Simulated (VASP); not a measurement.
# MoSe2 in VASP: further runs

MoSe2 is run at these levels: PBEsol, LDA; tasks: single point.

All numbers are computed with VASP 6.6.1; they aren't measurements. Logs are shortened: lines on timing, memory, paths and dates and some standing lists are left out, and cuts for length are marked.

## (1) The cell of the first run

The cell holds a slab with vacuum, 9 atoms: a = 3.269 Å, b = 3.269 Å, c = 31.438 Å, α = 90.00°, β = 90.00°, γ = 120.00°.

## (2) Single point, PBEsol

Input file INCAR:

```
SYSTEM = MoSe2
PREC = Accurate
ENCUT = 400
EDIFF = 1E-6
ISMEAR = 0
SIGMA = 0.5
LREAL = .FALSE.
LASPH = .TRUE.
NELM = 120
ALGO = Normal
ISIF = 2
LWAVE = .FALSE.
LCHARG = .FALSE.
LDIPOL = .TRUE.
IDIPOL = 3
DIPOL = 0.5 0.5 0.500
GGA = PS
NBANDS = 49
GGA_COMPAT = .FALSE.
NELMDL = -8
```

Input file KPOINTS:

```
regular mesh
0
G
  9 9 1
  0 0 0
```

Input file POSCAR:

```
MoSe2
1.0
    3.2693322436      0.0000000000      0.0000000000
   -1.6346661218      2.8313247764      0.0000000000
    0.0000000000      0.0000000000     31.4378149134
Se Mo
6 3
Direct
    0.6666666667      0.3333333333      0.2385661987
    0.6666666667      0.3333333333      0.3444455589
    0.3333333333      0.6666666667      0.4470603199
    0.3333333333      0.6666666667      0.5529396801
    0.6666666667      0.3333333333      0.6555544411
    0.6666666667      0.3333333333      0.7614338013
    0.3333333333      0.6666666667      0.2915058788
    0.6666666667      0.3333333333      0.5000000000
    0.3333333333      0.6666666667      0.7084941212
```

Potentials or basis: VASP PAW PBE potentials, release 64 (Se, Mo_sv).

Command:

```sh
> cat potpaw_PBE.64/Se/POTCAR potpaw_PBE.64/Mo_sv/POTCAR > POTCAR
> mpirun -np 1 vasp_std > vasp.out
```

OUTCAR:

```text
SYSTEM = MoSe2
   PREC = Accurate
   ENCUT = 400
   EDIFF = 1E-6
   ISMEAR = 0
   LREAL = .FALSE.
   LASPH = .TRUE.
   NELM = 120
   ISIF = 2
   GGA = PS
   NELMDL = -8

 ion  position               nearest neighbor table
   1  0.667  0.333  0.239-   7 2.52   7 2.52   7 2.52
   2  0.667  0.333  0.344-   7 2.52   7 2.52   7 2.52
   3  0.333  0.667  0.447-   8 2.52   8 2.52   8 2.52
   4  0.333  0.667  0.553-   8 2.52   8 2.52   8 2.52
   5  0.667  0.333  0.656-   9 2.52   9 2.52   9 2.52
   6  0.667  0.333  0.761-   9 2.52   9 2.52   9 2.52
   7  0.333  0.667  0.292-   2 2.52   1 2.52   2 2.52   1 2.52   2 2.52   1 2.52
   8  0.667  0.333  0.500-   3 2.52   4 2.52   3 2.52   4 2.52   3 2.52   4 2.52
   9  0.333  0.667  0.708-   5 2.52   6 2.52   5 2.52   6 2.52   5 2.52   6 2.52

  LATTYP: Found a hexagonal cell.
 ALAT       =     3.2693322436
 C/A-ratio  =     9.6159743247

  Lattice vectors:

 A1 = (   3.2693322436,   0.0000000000,   0.0000000000)
 A2 = (  -1.6346661218,   2.8313247764,   0.0000000000)
 A3 = (   0.0000000000,   0.0000000000,  31.4378149134)

Analysis of symmetry for initial positions (statically):
=====================================================================
 Subroutine PRICEL returns:
 Original cell was already a primitive cell.

 Routine SETGRP: Setting up the symmetry group for a
 hexagonal supercell.

 Subroutine GETGRP returns: Found 12 space group operations
 (whereof 12 operations were pure point group operations)
 out of a pool of 24 trial point group operations.

The static configuration has the point symmetry D_3h.

Analysis of symmetry for dynamics (positions and initial velocities):
=====================================================================
 Subroutine PRICEL returns:
 Original cell was already a primitive cell.

 Routine SETGRP: Setting up the symmetry group for a
 hexagonal supercell.

 Subroutine GETGRP returns: Found 12 space group operations
 (whereof 12 operations were pure point group operations)
 out of a pool of 24 trial point group operations.

The dynamic configuration has the point symmetry D_3h.

 Subroutine INISYM returns: Found 12 space group operations
 (whereof 12 operations are pure point group operations),
 and found     1 'primitive' translations

----------------------------------------------------------------------------------------

                                     Primitive cell

  volume of cell :     291.0054

  direct lattice vectors                    reciprocal lattice vectors
     3.269332244  0.000000000  0.000000000     0.305872859  0.176595777  0.000000000
    -1.634666122  2.831324776  0.000000000     0.000000000  0.353191555  0.000000000
     0.000000000  0.000000000 31.437814913     0.000000000  0.000000000  0.031808826

  length of vectors
     3.269332244  3.269332244 31.437814913     0.353191555  0.353191555  0.031808826

  position of ions in fractional coordinates (direct lattice)
     0.666666667  0.333333333  0.238566199
     0.666666667  0.333333333  0.344445559
     0.333333333  0.666666667  0.447060320
     0.333333333  0.666666667  0.552939680
     0.666666667  0.333333333  0.655554441
     0.666666667  0.333333333  0.761433801
     0.333333333  0.666666667  0.291505879
     0.666666667  0.333333333  0.500000000
     0.333333333  0.666666667  0.708494121

  ion indices of the primitive-cell ions
   primitive index   ion index
                 1           1
                 2           2
                 3           3
                 4           4
                 5           5
                 6           6
                 7           7
                 8           8
                 9           9

----------------------------------------------------------------------------------------

 KPOINTS: regular mesh

Automatic generation of k-mesh.
 Grid dimensions read from file:
 generate k-points for:    9    9    1

 Generating k-lattice:

  Cartesian coordinates                     Fractional coordinates (reciprocal lattice)
     0.033985873  0.019621753  0.000000000     0.111111111 -0.000000000  0.000000000
     0.000000000  0.039243506  0.000000000     0.000000000  0.111111111  0.000000000
     0.000000000  0.000000000  0.031808826     0.000000000  0.000000000  1.000000000

  Length of vectors
     0.039243506  0.039243506  0.031808826

  Shift w.r.t. Gamma in fractional coordinates (k-lattice)
     0.000000000  0.000000000  0.000000000

 Subroutine IBZKPT returns following result:
 ===========================================

 Found     12 irreducible k-points:

 Following reciprocal coordinates:
            Coordinates               Weight
  0.000000  0.000000  0.000000      1.000000
  0.111111  0.000000  0.000000      6.000000
  0.222222 -0.000000  0.000000      6.000000
  0.333333  0.000000  0.000000      6.000000
  0.444444 -0.000000  0.000000      6.000000
  0.111111  0.111111  0.000000      6.000000
  0.222222  0.111111  0.000000     12.000000
  0.333333  0.111111  0.000000     12.000000
  0.444444  0.111111  0.000000      6.000000
  0.222222  0.222222  0.000000      6.000000
  0.333333  0.222222  0.000000     12.000000
  0.333333  0.333333  0.000000      2.000000
   k-points           NKPTS =     12   k-points in BZ     NKDIM =     12   number of bands    NBANDS=     49
   number of dos      NEDOS =    301   number of ions     NIONS =      9
   total plane-waves  NPLWV = 120960
   dimension x,y,z NGX =    24 NGY =   24 NGZ =  210
   dimension x,y,z NGXF=    48 NGYF=   48 NGZF=  420
   ions per type =               6   3
   NGX,Y,Z   is equivalent  to a cutoff of  12.20, 12.20, 11.10 a.u.
   NGXF,Y,Z  is equivalent  to a cutoff of  24.41, 24.41, 22.21 a.u.
 SYSTEM =  MoSe2
   PREC   = accura    normal or accurate (medium, high low for compatibility)
   ISTART =      0    job   : 0-new  1-cont  2-samecut
   ICHARG =      2    charge: 1-file 2-atom 10-const
   ISPIN  =      1    spin polarized calculation?
   LNONCOLLINEAR =      F non collinear calculations
   LSORBIT =      F    spin-orbit coupling
   LASPH  =      T    aspherical Exc in radial PAW
   ENCUT  =  400.0 eV  29.40 Ry    5.42 a.u.   5.33  5.33 51.27*2*pi/ulx,y,z
   NELM   =    120;   NELMIN=  2; NELMDL= -8     # of ELM steps
   EDIFF  = 0.1E-05   stopping-criterion for ELM
   LREAL  =      F    real-space projection
[... 7 lines left out ...]
   TEBEG  =    0.0;   TEEND  =   0.0 temperature during run
   PSTRESS=    0.0 pullay stress
   NELECT =      78.0000    total number of electrons
   NUPDOWN=      -1.0000    fix difference up-down
   EMIN   =  10.00;   EMAX   =-10.00  energy-range for DOS
   EFERMI =   0.00;   METHOD = LEGACY
   ISMEAR =     0;   SIGMA  =   0.50  broadening in eV -4-tet -1-fermi 0-gaus
   EFERMI_NEDOS =   21; number of points for ismear=-14 and -15
   IALGO  =     38    algorithm
   IMIX   =      4    mixing-type and parameters
     AMIX     =   0.40;   BMIX     =  1.00
     AMIX_MAG =   1.60;   BMIX_MAG =  1.00
  volume/ion in A,a.u.               =      32.33       218.20
  Fermi-wavevector in a.u.,A,eV,Ry     =   1.055535  1.994672 15.158989  1.114154
  Thomas-Fermi vector in A             =   2.190737
   LORBIT       =      0    0 simple, 1 ext, 2 COOP (PROOUT), +10 PAW based schemes
   GGA     = PS    functional components
   LHFCALC =     F    Hartree Fock is set to
   AEXX    =    0.0000 exact exchange contribution
   IVDW    =     0    specifies the selected vdW correction
   LEPSILON=     F    determine dielectric tensor
   LRPA    =     F    only Hartree local field effects (RPA)
 non-spin polarized calculation
 Gauss-broadening in eV      SIGMA  =   0.50
  energy-cutoff  :      400.00
  volume of cell :      291.01
 maximum number of plane-waves:      5359
 NGX is ok and might be reduce to    24

 dipolmoment           0.000000      0.000000      0.000000 electrons x Angstroem

 number of electron      77.9999999 magnetization

 dipolmoment           0.000000      0.000000     -0.000000 electrons x Angstroem

 Free energy of the ion-electron system (eV)
  ---------------------------------------------------
  ext. energy  EPLUGINS =         0.00000000
  ---------------------------------------------------
  free energy    TOTEN  =       -64.85421095 eV

  energy without entropy =      -64.82610841  energy(sigma->0) =      -64.84015968

 E-fermi :   2.3972     XC(G=0):  -7.0591

 val. band max:        1.9237258239   @ k =   0.0000   0.0000   0.0000
 cond. band min:       3.0866352940   @ k =   0.2222   0.1111   0.0000
 fundamental gap:      1.1629094701
 Fermi energy:         2.3971612136

 k-point     1 :       0.0000    0.0000    0.0000
  band No.  band energies     occupation
      1     -58.9955      2.00000
      2     -58.9955      2.00000
      3     -58.9952      2.00000
      4     -33.2126      2.00000
      5     -33.2124      2.00000
      6     -33.2123      2.00000
[... 41 lines left out ...]
     48       4.9346      0.00000
     49       4.9480      0.00000

 k-point     2 :       0.1111    0.0000    0.0000
  band No.  band energies     occupation
      1     -58.9924      2.00000
      2     -58.9924      2.00000
      3     -58.9920      2.00000
      4     -33.2053      2.00000
      5     -33.2051      2.00000
      6     -33.2050      2.00000
[... 41 lines left out ...]
     48       4.7310      0.00000
     49       4.9367      0.00000

 k-point     3 :       0.2222   -0.0000    0.0000
  band No.  band energies     occupation
      1     -58.9844      2.00000
      2     -58.9844      2.00000
      3     -58.9840      2.00000
      4     -33.1871      2.00000
      5     -33.1868      2.00000
      6     -33.1868      2.00000
[... 457 lines left out ...]
     48       4.7687      0.00000
     49       5.7272      0.00000

 k-point    12 :       0.3333    0.3333    0.0000
  band No.  band energies     occupation
      1     -58.9652      2.00000
      2     -58.9652      2.00000
      3     -58.9648      2.00000
      4     -33.2133      2.00000
      5     -33.2133      2.00000
      6     -33.2132      2.00000
[... 41 lines left out ...]
     48       4.8822      0.00000
     49       6.1697      0.00000

------------------------ aborting loop because EDIFF is reached ----------------------------------------

 vacuum level on the upper side and lower side of the slab       (xc-potential included)        -0.123        -0.123

  FORCE on cell =-STRESS in cart. coord.  units (eV):
  Direction    XX          YY          ZZ          XY          YZ          ZX
  --------------------------------------------------------------------------------------
  -------------------------------------------------------------------------------------
  Total       -0.0319736     -0.0319736      0.0752385      0.0000000      0.0000000      0.0000000
  in kB       -0.1760360     -0.1760360      0.4142375      0.0000000      0.0000000      0.0000000
  external PRESSURE =       0.0207218 kB  Pullay stress =       0.0000000 kB

 VOLUME and BASIS-vectors are now :
 -----------------------------------------------------------------------------
  energy-cutoff  :      400.00
  volume of cell :      291.01
      direct lattice vectors                 reciprocal lattice vectors
     3.269332244  0.000000000  0.000000000     0.305872859  0.176595777  0.000000000
    -1.634666122  2.831324776  0.000000000     0.000000000  0.353191555  0.000000000
     0.000000000  0.000000000 31.437814913     0.000000000  0.000000000  0.031808826

 POSITION                                       TOTAL-FORCE (eV/Angst)
 -----------------------------------------------------------------------------------
      1.63467      0.94377      7.50000         0.000000     -0.000000     -0.019277
      1.63467      0.94377     10.82862         0.000000     -0.000000      0.055764
     -0.00000      1.88755     14.05460         0.000000     -0.000000     -0.054414
     -0.00000      1.88755     17.38322         0.000000     -0.000000      0.054414
      1.63467      0.94377     20.60920         0.000000     -0.000000     -0.055764
      1.63467      0.94377     23.93781         0.000000     -0.000000      0.019277
     -0.00000      1.88755      9.16431        -0.000000      0.000000     -0.035313
      1.63467      0.94377     15.71891         0.000000      0.000000      0.000000
     -0.00000      1.88755     22.27351        -0.000000      0.000000      0.035313
 -----------------------------------------------------------------------------------
    total drift:                                0.000000     -0.000000     -0.000000

  FREE ENERGIE OF THE ION-ELECTRON SYSTEM (eV)
  ---------------------------------------------------
  free  energy   TOTEN  =       -64.8542109464 eV

  energy  without entropy=      -64.8261084109  energy(sigma->0) =      -64.84015968

 vacuum level on the upper side and lower side of the slab         6.951         6.951
```

It took 7.9 min on 1 thread of AMD EPYC 7R13, shared host; peak memory 0.37 GiB.

What came out:

* Free energy: -64.8542 eV
* Largest force: 0.056 eV/Å
* Band gap on the k mesh: 1.16 eV (least direct gap 1.52 eV)

Forces in eV/Å, atoms in the order of the input:
```
Se   0.000  0.000 -0.019
Se   0.000  0.000  0.056
Se   0.000  0.000 -0.054
Se   0.000  0.000  0.054
Se   0.000  0.000 -0.056
Se   0.000  0.000  0.019
Mo   0.000  0.000 -0.035
Mo   0.000  0.000  0.000
Mo   0.000  0.000  0.035
```

Caveat: so wide a smearing shifts energies and pressures; the PAW data sets were made with another functional, which shifts forces and pressure a little.

## (3) Single point, LDA

Input file INCAR:

```
  PREC = Accurate
  ENCUT = 400
  EDIFF = 1E-6
  ISMEAR = 0
  SIGMA = 0.05
  LREAL = False
  LASPH = True
  NELM = 120
  ALGO = Normal
  ISIF = 2
  LWAVE = False
  LCHARG = False
  LDIPOL = True
  IDIPOL = 3
  DIPOL = 0.5 0.5 0.500
  NBANDS = 49
  GGA_COMPAT = False
  NELMDL = -8
```

Input file KPOINTS:

```
regular mesh
0
Gamma
  9 9 1
```

POSCAR is that of step 2.

Potentials or basis: VASP PAW LDA potentials, release 64 (Se, Mo_sv).

Command:

```sh
> cat potpaw_LDA.64/Se/POTCAR potpaw_LDA.64/Mo_sv/POTCAR > POTCAR
> mpirun -np 1 vasp_std > vasp.out
```

OUTCAR:

```text
PREC = Accurate
   ENCUT = 400
   EDIFF = 1E-6
   ISMEAR = 0
   LREAL = False
   LASPH = True
   NELM = 120
   ISIF = 2
   NELMDL = -8

 ion  position               nearest neighbor table
   1  0.667  0.333  0.239-   7 2.52   7 2.52   7 2.52
   2  0.667  0.333  0.344-   7 2.52   7 2.52   7 2.52
   3  0.333  0.667  0.447-   8 2.52   8 2.52   8 2.52
   4  0.333  0.667  0.553-   8 2.52   8 2.52   8 2.52
   5  0.667  0.333  0.656-   9 2.52   9 2.52   9 2.52
   6  0.667  0.333  0.761-   9 2.52   9 2.52   9 2.52
   7  0.333  0.667  0.292-   2 2.52   1 2.52   2 2.52   1 2.52   2 2.52   1 2.52
   8  0.667  0.333  0.500-   3 2.52   4 2.52   3 2.52   4 2.52   3 2.52   4 2.52
   9  0.333  0.667  0.708-   5 2.52   6 2.52   5 2.52   6 2.52   5 2.52   6 2.52

  LATTYP: Found a hexagonal cell.
 ALAT       =     3.2693322436
[... 833 lines left out ...]
  energy-cutoff  :      400.00
  volume of cell :      291.01
      direct lattice vectors                 reciprocal lattice vectors
     3.269332244  0.000000000  0.000000000     0.305872859  0.176595777  0.000000000
    -1.634666122  2.831324776  0.000000000     0.000000000  0.353191555  0.000000000
     0.000000000  0.000000000 31.437814913     0.000000000  0.000000000  0.031808826

 POSITION                                       TOTAL-FORCE (eV/Angst)
 -----------------------------------------------------------------------------------
      1.63467      0.94377      7.50000        -0.000000      0.000000      0.226550
      1.63467      0.94377     10.82862        -0.000000      0.000000     -0.126083
     -0.00000      1.88755     14.05460         0.000000     -0.000000      0.128685
     -0.00000      1.88755     17.38322         0.000000     -0.000000     -0.128685
      1.63467      0.94377     20.60920        -0.000000      0.000000      0.126083
      1.63467      0.94377     23.93781        -0.000000      0.000000     -0.226550
     -0.00000      1.88755      9.16431         0.000000     -0.000000     -0.035176
      1.63467      0.94377     15.71891         0.000000     -0.000000     -0.000000
     -0.00000      1.88755     22.27351        -0.000000     -0.000000      0.035176
 -----------------------------------------------------------------------------------
    total drift:                               -0.000000      0.000000     -0.000000

  FREE ENERGIE OF THE ION-ELECTRON SYSTEM (eV)
  ---------------------------------------------------
  free  energy   TOTEN  =       -67.7519555637 eV

  energy  without entropy=      -67.7519555637  energy(sigma->0) =      -67.75195556

 vacuum level on the upper side and lower side of the slab         7.145         7.145
```

Run time: 8.4 min. Hardware: 1 thread of AMD EPYC 7R13, shared host; peak memory 0.31 GiB.

Results:

| Quantity | Value |
| --- | --- |
| Free energy | -67.7520 eV |
| Largest force | 0.227 eV/Å |
| Band gap on the k mesh | 1.14 eV (least direct gap 1.52 eV) |

Forces in eV/Å, atoms in the order of the input:
```
Se   0.000  0.000  0.227
Se   0.000  0.000 -0.126
Se   0.000  0.000  0.129
Se   0.000  0.000 -0.129
Se   0.000  0.000  0.126
Se   0.000  0.000 -0.227
Mo   0.000  0.000 -0.035
Mo   0.000  0.000  0.000
Mo   0.000  0.000  0.035
```
